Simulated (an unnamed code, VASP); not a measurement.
## SiO2 in VASP and in the unnamed code

```
CELL_PARAMETERS angstrom
2.82540 0.00000 0.00000
0.00000 2.82540 0.00000
0.00000 0.00000 8.18865
ATOMIC_POSITIONS crystal
Si 0.00000 0.00000 0.00000
Si 0.50000 0.50000 0.50000
O 0.00000 0.50000 0.39795
O 0.00000 0.50000 0.89795
O 0.50000 0.00000 0.60205
O 0.50000 0.00000 0.10205
```

Alike in both runs: task single point; functional HSE06; k mesh 6 × 6 × 2; no spin polarisation.

|  | VASP | unnamed code |
| --- | --- | --- |
| version | VASP 6.6.1 | unnamed code |
| potentials or method | VASP PAW PBE potentials, release 64 (Si, O) | plane waves, PAW |
| plane-wave cutoff (eV) | 520 | 420 |
| occupations | gaussian, width 0.01 eV | fixed |
| valence electrons in the cell | 32 | 32 |

The unnamed code gave:

| Property | Result |
| --- | --- |
| gap on the k mesh at the Fermi level (eV) | 7.16 |
| pressure (GPa) | 0.0 |
| traceless stress, the component that is largest in VASP (GPa) | 0.63 |
| rms of the force components (eV/Å) | 0.061 |

Q: Which values does VASP return?

A: gap on the k mesh at the Fermi level (eV): 7.15; pressure (GPa): 0.2; traceless stress, the component that is largest in VASP (GPa): 0.22; rms of the force components (eV/Å): 0.060.

Atom by atom the forces differ by 0.001 eV/Å (rms over components). The unnamed code's warnings: stress exchange threshold loose, stress scf threshold loose.

How long it took:

|  | VASP | unnamed code |
| --- | --- | --- |
| wall time | not given | 11 s |
| run on | 1 core | 2 threads |
| processor | virtual AMD Turin | AMD EPYC 7R13 (Zen 3) |
| GPUs | none | 1 NVIDIA H100 GPU |
| launch command | `mpirun -np 1 vasp_std > vasp.out` | not recorded |

Each run was timed once on a host shared with other jobs, which can slow it. A run may also have computed things that aren't shown. The unnamed code was a development build.
